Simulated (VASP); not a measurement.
Input of a VASP 6.6.1 run:

File INCAR:

```
ALGO = Normal
EDIFF = 1E-6
ENCUT = 500
GGA = PE
GGA_COMPAT = F
ISIF = 2
ISMEAR = 0
LASPH = T
LCHARG = T
LELF = T
LREAL = F
LVHAR = T
LWAVE = F
NBANDS = 26
NELM = 120
PREC = Accurate
SIGMA = 0.02
```

File KPOINTS:

```
k-points
0
Gamma
  6 6 4
```

File POSCAR:

```
CdTe
1.0
    4.6594062904     -0.0543133954      0.5023540693
   -0.0914908746      6.4045347785      1.5350379719
   -0.5024404781     -1.0957246997      4.5419853595
Cd Te
2 2
Direct
    0.8749009487      0.2993900216      0.5871990039
    0.3750431760      0.7993941286      1.0873460552
    0.8750833703      0.0497050212      0.0872118435
    0.3749725050      0.5497009885      0.5873381773
```

Potentials or basis: VASP PAW PBE potentials, release 64 (Cd, Te).

Run with:

```bash
$ cat potpaw_PBE.64/Cd/POTCAR potpaw_PBE.64/Te/POTCAR > POTCAR
$ mpirun -np 1 vasp_std > vasp.out
```

Estimate the pressure.

0.1 GPa.

Predict the band gap on the k mesh.

0.56 eV.

Forces in eV/Å, atoms in the order of the input:
```
Cd   0.001  0.003  0.000
Cd   0.000  0.002  0.000
Te  -0.001 -0.003  0.000
Te   0.000 -0.002 -0.001
```

Caveat: semilocal functionals underestimate gaps, and a narrow one can read as zero; spin-orbit coupling is left out, which moves the levels of the heavy elements.

Cost: the PBE single point behind this (4 atoms in its input) took 4.5 min (wall time) on one MPI rank of virtual AMD Turin. The host was shared, so the time is rough.
